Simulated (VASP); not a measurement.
Wanted: the native input for a VASP 6.6.1 run.

```yaml
Task: single point
Functional: PBE
Potentials_or_basis: VASP PAW PBE potentials, release 64 (Co, O)
Cutoff: 520 eV
k_mesh: 12 × 12 × 12
Occupations: fermi-dirac, width 0.05 eV
Spin: no spin polarisation
Dipole_correction: no
Further_INCAR_settings: ALGO = Normal; EDIFF = 1e-07; NBANDS = 14
```

The structure of CoO lies in POSCAR:

```
CoO
1.0
   -1.5080004400      1.5080004400      2.1072503600
    1.5080004400     -1.5080004400      2.1072503600
    1.5080004400      1.5080004400     -2.1072503600
Co O
1 1
Direct
    0.0000000000      0.0000000000      0.0000000000
    0.5000000000      0.5000000000      0.0000000000
```

One way to write it, as run:

INCAR

```
PREC     = Accurate       # precision mode
ENCUT    = 520            # plane-wave cutoff, eV
EDIFF    = 1E-7           # SCF threshold, eV
ISMEAR   = -1             # smearing method
SIGMA    = 0.05           # smearing width, eV
LREAL    = F              # projectors in reciprocal space
LASPH    = T              # aspherical terms in the spheres
NELM     = 80             # most SCF steps
ALGO     = Normal         # electronic algorithm
ISIF     = 2              # what is computed and relaxed
LWAVE    = F              # write WAVECAR
LCHARG   = F              # write CHGCAR
GGA      = PE             # functional
NBANDS   = 14             # bands
```

KPOINTS

```
Automatic mesh
0
Gamma
  12 12 12
```

Potentials or basis: VASP PAW PBE potentials, release 64 (Co, O).

Run with:

```console
$ cat potpaw_PBE.64/Co/POTCAR potpaw_PBE.64/O/POTCAR > POTCAR
$ mpirun -np 1 vasp_std > vasp.out
```

Results of the run:

```
Pressure               : -18.3 GPa
Band gap on the k mesh : zero (an odd number of electrons rules out a gap without spin polarisation)
```

Caveat: the cell stands under tension; an odd number of electrons without spin polarisation forces a metal; a magnetic or distorted state may lie lower; the run has no spin polarisation; semilocal functionals often make such compounds metallic where correlation or magnetic order opens a gap, which also shifts bond lengths.

Wall time 28 s on 1 thread of Intel(R) Xeon(R) Platinum 8259CL CPU @ 2.50GHz (Skylake/Cascade Lake) (shared host), peak memory 0.17 GiB.
